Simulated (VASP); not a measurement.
# Fe (Im-3m) in VASP: further runs

Fe is run at these levels: LDA; tasks: single point.

All numbers are computed with VASP 6.6.1; they aren't measurements. Logs are shortened: lines on timing, memory, paths and dates and some standing lists are left out, and cuts for length are marked.

## Step 1: The cell of the first run

Symmetry: Im-3m, No. 229, cubic system. Conventional cell: a = 2.700 Å, b = 2.700 Å, c = 2.700 Å, α = 90.00°, β = 90.00°, γ = 90.00°. Fe (site symmetry m-3m) has 14 Fe at 2.34 to 2.70 Å within 3.1 Å.

## Step 2: Single point, LDA

Input file INCAR:

```
SYSTEM = Fe
  PREC = Accurate
  ENCUT = 600
  EDIFF = 1E-6
  ISMEAR = 0
  SIGMA = 0.1
  LREAL = .FALSE.
  LASPH = .TRUE.
  NELM = 120
  ALGO = Normal
  ISIF = 2
  LWAVE = .FALSE.
  LCHARG = .TRUE.
  LELF = .TRUE.
  LVHAR = .TRUE.
  NBANDS = 10
  GGA_COMPAT = .FALSE.
```

Input file KPOINTS:

```
Automatic mesh
0
G
  16 16 16
  0 0 0
```

Input file POSCAR:

```
Fe
1.0
   -1.3498227879      1.3498227879      1.3498227879
    1.3498227879     -1.3498227879      1.3498227879
    1.3498227879      1.3498227879     -1.3498227879
Fe
1
Direct
    0.0000000000      0.0000000000      0.0000000000
```

Potentials or basis: VASP PAW LDA potentials, release 64 (Fe).

The run is started by

```console
$ cat potpaw_LDA.64/Fe/POTCAR > POTCAR
$ mpirun -np 1 vasp_std > vasp.out
```

OUTCAR:

```text
SYSTEM = Fe
   PREC = Accurate
   ENCUT = 600
   EDIFF = 1E-6
   ISMEAR = 0
   LREAL = .FALSE.
   LASPH = .TRUE.
   NELM = 120
   ISIF = 2

 ion  position               nearest neighbor table
   1  0.000  0.000  0.000-

  LATTYP: Found a body centered cubic cell.
 ALAT       =     2.6996455758

  Lattice vectors:

 A1 = (  -1.3498227879,   1.3498227879,   1.3498227879)
 A2 = (   1.3498227879,  -1.3498227879,   1.3498227879)
 A3 = (   1.3498227879,   1.3498227879,  -1.3498227879)

Analysis of symmetry for initial positions (statically):
=====================================================================
 Subroutine PRICEL returns:
 Original cell was already a primitive cell.

 Routine SETGRP: Setting up the symmetry group for a
 body centered cubic supercell.

 Subroutine GETGRP returns: Found 48 space group operations
 (whereof 48 operations were pure point group operations)
 out of a pool of 48 trial point group operations.

The static configuration has the point symmetry O_h .

Analysis of symmetry for dynamics (positions and initial velocities):
=====================================================================
 Subroutine PRICEL returns:
 Original cell was already a primitive cell.

 Routine SETGRP: Setting up the symmetry group for a
 body centered cubic supercell.

 Subroutine GETGRP returns: Found 48 space group operations
 (whereof 48 operations were pure point group operations)
 out of a pool of 48 trial point group operations.

The dynamic configuration has the point symmetry O_h .

 Subroutine INISYM returns: Found 48 space group operations
 (whereof 48 operations are pure point group operations),
 and found     1 'primitive' translations

----------------------------------------------------------------------------------------

                                     Primitive cell

  volume of cell :       9.8376

  direct lattice vectors                    reciprocal lattice vectors
    -1.349822788  1.349822788  1.349822788     0.000000000  0.370418995  0.370418995
     1.349822788 -1.349822788  1.349822788     0.370418995  0.000000000  0.370418995
     1.349822788  1.349822788 -1.349822788     0.370418995  0.370418995  0.000000000

  length of vectors
     2.337961650  2.337961650  2.337961650     0.523851566  0.523851566  0.523851566

  position of ions in fractional coordinates (direct lattice)
     0.000000000  0.000000000  0.000000000

  ion indices of the primitive-cell ions
   primitive index   ion index
[... 72 lines left out ...]
   NELM   =    120;   NELMIN=  2; NELMDL= -5     # of ELM steps
   EDIFF  = 0.1E-05   stopping-criterion for ELM
   LREAL  =      F    real-space projection
   EDIFFG = 0.1E-04   stopping-criterion for IOM
   NSW    =      0    number of steps for IOM
   IBRION =     -1    ionic relax: 0-MD 1-quasi-New 2-CG
   NFREE  =      0    steps in history (QN), initial steepest desc. (CG)
   ISIF   =      2    stress and relaxation
   ISYM   =      2    0-nonsym 1-usesym 2-fastsym
   POTIM  = 0.5000    time-step for ionic-motion
   TEBEG  =    0.0;   TEEND  =   0.0 temperature during run
   PSTRESS=    0.0 pullay stress
   NELECT =       8.0000    total number of electrons
   NUPDOWN=      -1.0000    fix difference up-down
   EMIN   =  10.00;   EMAX   =-10.00  energy-range for DOS
   EFERMI =   0.00;   METHOD = LEGACY
   ISMEAR =     0;   SIGMA  =   0.10  broadening in eV -4-tet -1-fermi 0-gaus
   EFERMI_NEDOS =   21; number of points for ismear=-14 and -15
   IALGO  =     38    algorithm
   IMIX   =      4    mixing-type and parameters
     AMIX     =   0.40;   BMIX     =  1.00
     AMIX_MAG =   1.60;   BMIX_MAG =  1.00
  volume/ion in A,a.u.               =       9.84        66.39
  Fermi-wavevector in a.u.,A,eV,Ry     =   1.528064  2.887621 31.769306  2.334978
  Thomas-Fermi vector in A             =   2.635874
   LORBIT       =      0    0 simple, 1 ext, 2 COOP (PROOUT), +10 PAW based schemes
   GGA     = CA    functional components
   LHFCALC =     F    Hartree Fock is set to
   AEXX    =    0.0000 exact exchange contribution
   IVDW    =     0    specifies the selected vdW correction
   LEPSILON=     F    determine dielectric tensor
   LRPA    =     F    only Hartree local field effects (RPA)
 non-spin polarized calculation
 Gauss-broadening in eV      SIGMA  =   0.10
  energy-cutoff  :      600.00
  volume of cell :        9.84
 maximum number of plane-waves:       370
   NGX =  9   NGY =  9   NGZ =  9

 number of electron       8.0000004 magnetization

 Free energy of the ion-electron system (eV)
  ---------------------------------------------------
  ext. energy  EPLUGINS =         0.00000000
  ---------------------------------------------------
  free energy    TOTEN  =        -8.98587200 eV

  energy without entropy =       -8.97029005  energy(sigma->0) =       -8.97808103

 E-fermi :   7.3375     XC(G=0): -14.2756

 val. band max:        7.3350298059   @ k =  -0.3750   0.3750   0.3750
 cond. band min:       7.3377234488   @ k =   0.1875   0.0625   0.0625
 fundamental gap:      0.0026936429
 Fermi energy:         7.3374606024

 k-point     1 :       0.0000    0.0000    0.0000
  band No.  band energies     occupation
      1      -1.8893      2.00000
      2       5.3679      2.00000
      3       5.3679      2.00000
      4       5.3679      2.00000
      5       7.2611      1.71969
      6       7.2611      1.71969
      7      33.6946      0.00000
      8      33.6946      0.00000
      9      33.6946      0.00000
     10      39.9495      0.00000
[... 287 lines left out ...]
 k-point    24 :       0.2500    0.1875    0.0000
  band No.  band energies     occupation
      1       2.5946      2.00000
      2       4.1813      2.00000
      3       4.7489      2.00000
      4       6.9646      2.00000
      5       7.6496      0.00001
      6       9.4153      0.00000
      7      21.3007      0.00000
      8      23.4784      0.00000
      9      29.9774      0.00000
     10      35.3754      0.00000

 [... further k-points ...]
[... 5 lines left out ...]
  --------------------------------------------------------------------------------------
  -------------------------------------------------------------------------------------
  Total       -0.0788199     -0.0788199     -0.0788199     -0.0000000      0.0000000     -0.0000000
  in kB      -12.8367800    -12.8367800    -12.8367800     -0.0000000      0.0000000     -0.0000000
  external PRESSURE =     -12.8367800 kB  Pullay stress =       0.0000000 kB

 VOLUME and BASIS-vectors are now :
 -----------------------------------------------------------------------------
  energy-cutoff  :      600.00
  volume of cell :        9.84
      direct lattice vectors                 reciprocal lattice vectors
    -1.349822788  1.349822788  1.349822788     0.000000000  0.370418995  0.370418995
     1.349822788 -1.349822788  1.349822788     0.370418995  0.000000000  0.370418995
     1.349822788  1.349822788 -1.349822788     0.370418995  0.370418995  0.000000000

 POSITION                                       TOTAL-FORCE (eV/Angst)
 -----------------------------------------------------------------------------------
      0.00000      0.00000      0.00000         0.000000      0.000000      0.000000
 -----------------------------------------------------------------------------------
    total drift:                                0.000000      0.000000      0.000000

  FREE ENERGIE OF THE ION-ELECTRON SYSTEM (eV)
  ---------------------------------------------------
  free  energy   TOTEN  =        -8.9858720035 eV

  energy  without entropy=       -8.9702900469  energy(sigma->0) =       -8.97808103
```

stdout:

```text
POSCAR found type information on POSCAR Fe
 POSCAR found :  1 types and       1 ions
 scaLAPACK will be used
 LDA part: xc-table for (Slater(with rela. corr.)+CA(PZ))
 , standard interpolation
 POSCAR, INCAR and KPOINTS ok, starting setup
 FFT: planning ... GRIDC
 FFT: planning ... GRID_SOFT
 FFT: planning ... GRID
 WAVECAR not read
 entering main loop
```

It took 6.8 s on 1 thread of Intel Xeon 6975P-C (Granite Rapids), shared host; peak memory 0.13 GiB.

Results:

```
Free energy            : -8.9859 eV
Pressure               : -1.3 GPa
Band gap on the k mesh : zero (band 4 reaches 8.50 eV, above the bottom of band 5 at 6.21 eV)
```

Caveat: the run has no spin polarisation. Spin polarisation is off, so any magnetic state and its effect on volume and gap are missing.

## Step 3: Single point, LDA

Input file INCAR:

```
PREC = Accurate
ENCUT = 600
EDIFF = 1E-6
ISMEAR = 0
SIGMA = 0.2
LREAL = False
LASPH = True
NELM = 120
ALGO = Normal
ISIF = 2
LWAVE = False
LCHARG = False
NBANDS = 10
GGA_COMPAT = False
```

Input file KPOINTS:

```
regular mesh
0
Gamma
  16 16 16
```

POSCAR is that of step 2.

Potentials or basis: VASP PAW LDA potentials, release 64 (Fe).

The run is started by

```console
$ cat potpaw_LDA.64/Fe/POTCAR > POTCAR
$ mpirun -np 1 vasp_std > vasp.out
```

OUTCAR:

```text
PREC = Accurate
   ENCUT = 600
   EDIFF = 1E-6
   ISMEAR = 0
   LREAL = False
   LASPH = True
   NELM = 120
   ISIF = 2

 ion  position               nearest neighbor table
   1  0.000  0.000  0.000-

  LATTYP: Found a body centered cubic cell.
 ALAT       =     2.6996455758

  Lattice vectors:

 A1 = (  -1.3498227879,   1.3498227879,   1.3498227879)
 A2 = (   1.3498227879,  -1.3498227879,   1.3498227879)
 A3 = (   1.3498227879,   1.3498227879,  -1.3498227879)

Analysis of symmetry for initial positions (statically):
=====================================================================
 Subroutine PRICEL returns:
 Original cell was already a primitive cell.

 Routine SETGRP: Setting up the symmetry group for a
 body centered cubic supercell.

 Subroutine GETGRP returns: Found 48 space group operations
 (whereof 48 operations were pure point group operations)
 out of a pool of 48 trial point group operations.

The static configuration has the point symmetry O_h .

Analysis of symmetry for dynamics (positions and initial velocities):
=====================================================================
 Subroutine PRICEL returns:
 Original cell was already a primitive cell.

 Routine SETGRP: Setting up the symmetry group for a
 body centered cubic supercell.

 Subroutine GETGRP returns: Found 48 space group operations
 (whereof 48 operations were pure point group operations)
 out of a pool of 48 trial point group operations.

The dynamic configuration has the point symmetry O_h .

 Subroutine INISYM returns: Found 48 space group operations
 (whereof 48 operations are pure point group operations),
 and found     1 'primitive' translations

----------------------------------------------------------------------------------------

                                     Primitive cell

  volume of cell :       9.8376

  direct lattice vectors                    reciprocal lattice vectors
[... 104 lines left out ...]
     AMIX     =   0.40;   BMIX     =  1.00
     AMIX_MAG =   1.60;   BMIX_MAG =  1.00
  volume/ion in A,a.u.               =       9.84        66.39
  Fermi-wavevector in a.u.,A,eV,Ry     =   1.528064  2.887621 31.769306  2.334978
  Thomas-Fermi vector in A             =   2.635874
   LORBIT       =      0    0 simple, 1 ext, 2 COOP (PROOUT), +10 PAW based schemes
   GGA     = CA    functional components
   LHFCALC =     F    Hartree Fock is set to
   AEXX    =    0.0000 exact exchange contribution
   IVDW    =     0    specifies the selected vdW correction
   LEPSILON=     F    determine dielectric tensor
   LRPA    =     F    only Hartree local field effects (RPA)
 non-spin polarized calculation
 Gauss-broadening in eV      SIGMA  =   0.20
  energy-cutoff  :      600.00
  volume of cell :        9.84
 maximum number of plane-waves:       370
   NGX =  9   NGY =  9   NGZ =  9

 number of electron       8.0000004 magnetization

 Free energy of the ion-electron system (eV)
  ---------------------------------------------------
  ext. energy  EPLUGINS =         0.00000000
  ---------------------------------------------------
  free energy    TOTEN  =        -9.00904833 eV

  energy without entropy =       -8.94761680  energy(sigma->0) =       -8.97833256

 E-fermi :   7.3349     XC(G=0): -14.2755

 val. band max:        7.3342199469   @ k =   0.3750   0.1250   0.0625
 cond. band min:       7.3358742413   @ k =   0.2500   0.2500   0.0625
 fundamental gap:      0.0016542944
 Fermi energy:         7.3348544010

 k-point     1 :       0.0000    0.0000    0.0000
  band No.  band energies     occupation
      1      -1.8889      2.00000
      2       5.3701      2.00000
      3       5.3701      2.00000
      4       5.3701      2.00000
      5       7.2660      1.37388
      6       7.2660      1.37388
      7      33.6943      0.00000
      8      33.6943      0.00000
      9      33.6943      0.00000
     10      39.9512      0.00000
[... 287 lines left out ...]
 k-point    24 :       0.2500    0.1875    0.0000
  band No.  band energies     occupation
      1       2.5957      2.00000
      2       4.1835      2.00000
      3       4.7507      2.00000
      4       6.9685      1.99042
      5       7.6541      0.02399
      6       9.4179      0.00000
      7      21.3024      0.00000
      8      23.4795      0.00000
      9      29.9780      0.00000
     10      35.3759      0.00000

 [... further k-points ...]
[... 5 lines left out ...]
  --------------------------------------------------------------------------------------
  -------------------------------------------------------------------------------------
  Total       -0.0426530     -0.0426530     -0.0426530      0.0000000      0.0000000      0.0000000
  in kB       -6.9465586     -6.9465586     -6.9465586      0.0000000      0.0000000      0.0000000
  external PRESSURE =      -6.9465586 kB  Pullay stress =       0.0000000 kB

 VOLUME and BASIS-vectors are now :
 -----------------------------------------------------------------------------
  energy-cutoff  :      600.00
  volume of cell :        9.84
      direct lattice vectors                 reciprocal lattice vectors
    -1.349822788  1.349822788  1.349822788     0.000000000  0.370418995  0.370418995
     1.349822788 -1.349822788  1.349822788     0.370418995  0.000000000  0.370418995
     1.349822788  1.349822788 -1.349822788     0.370418995  0.370418995  0.000000000

 POSITION                                       TOTAL-FORCE (eV/Angst)
 -----------------------------------------------------------------------------------
      0.00000      0.00000      0.00000         0.000000      0.000000     -0.000000
 -----------------------------------------------------------------------------------
    total drift:                                0.000000      0.000000      0.000000

  FREE ENERGIE OF THE ION-ELECTRON SYSTEM (eV)
  ---------------------------------------------------
  free  energy   TOTEN  =        -9.0090483267 eV

  energy  without entropy=       -8.9476168009  energy(sigma->0) =       -8.97833256
```

stdout:

```text
POSCAR found type information on POSCAR Fe
 POSCAR found :  1 types and       1 ions
 scaLAPACK will be used
 LDA part: xc-table for (Slater(with rela. corr.)+CA(PZ))
 , standard interpolation
 POSCAR, INCAR and KPOINTS ok, starting setup
 FFT: planning ... GRIDC
 FFT: planning ... GRID_SOFT
 FFT: planning ... GRID
 WAVECAR not read
 entering main loop
```

It took 6.9 s on 1 thread of Intel Xeon 6975P-C (Granite Rapids), shared host; peak memory 0.13 GiB.

What came out:

```
Free energy            : -9.0090 eV
Pressure               : -0.7 GPa
Band gap on the k mesh : zero (band 4 reaches 8.50 eV, above the bottom of band 5 at 6.21 eV)
```

Levels at points of the mesh, in eV from the Fermi level:
| k point | band 2 | band 3 | band 4 | band 5 | band 6 | band 7 |
| --- | --- | --- | --- | --- | --- | --- |
| (0.00, 0.00, 0.00) | -1.96 | -1.96 | -1.96 | -0.07 | -0.07 | 26.36 |
| (0.50, 0.00, 0.00) | -3.40 | -0.07 | 0.21 | 0.57 | 1.52 | 9.25 |
| (0.50, 0.50, 0.50) | -5.14 | 1.17 | 1.17 | 1.17 | 11.08 | 11.08 |

Caveat: the run has no spin polarisation. Spin polarisation is off, so any magnetic state and its effect on volume and gap are missing.
